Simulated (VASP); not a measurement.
**WSe2: single point with PBE+D3(BJ)**

WSe2, a slab with vacuum:

```
W Se
1.0
     3.11400    0.00000    0.00000
    -1.55700    2.69680    0.00000
     0.00000    0.00000   32.00000
W Se
1 2
Direct
  0.00000 0.00000 0.50000
  0.33333 0.66667 0.55530
  0.66667 0.33333 0.44470
```

| Item | Value |
| --- | --- |
| Program | VASP 6.6.1 |
| Task | single point |
| Functional | PBE |
| Dispersion | D3(BJ) |
| Potentials or basis | VASP PAW PBE potentials, release 64 (W_sv, Se) |
| Cutoff | 400 eV |
| k mesh | 15 × 15 × 1 |
| Occupations | gaussian, width 0.1 eV |
| Spin | no spin polarisation |
| Dipole correction | yes |
| Further INCAR settings | ALGO = Normal; EDIFF = 1e-06; NBANDS = 20; NELMDL = -8 |

| Item | Value |
| --- | --- |
| Largest force | 0.513 eV/Å |
| Band gap on the k mesh | zero (bands 13 and 14 overlap by 0.41 eV) |
| Dispersion energy per atom | -0.370 eV |

Forces on the atoms (eV/Å):
```
W    0.000  0.000  0.000
Se   0.000  0.000  0.513
Se   0.000  0.000 -0.513
```

Levels at points of the mesh, in eV from the Fermi level:
| k point | band 10 | band 11 | band 12 | band 13 | band 14 | band 15 | band 16 | band 17 |
| --- | --- | --- | --- | --- | --- | --- | --- | --- |
| (0.00, 0.00, 0.00) | -2.78 | -1.80 | -0.21 | -0.21 | 1.19 | 1.19 | 3.74 | 3.91 |

Wall time 2.4 min on 1 thread of Intel Xeon 8481C (shared host), peak memory 0.33 GiB.

Caveat: spin-orbit coupling is left out, which moves the levels of the heavy elements.
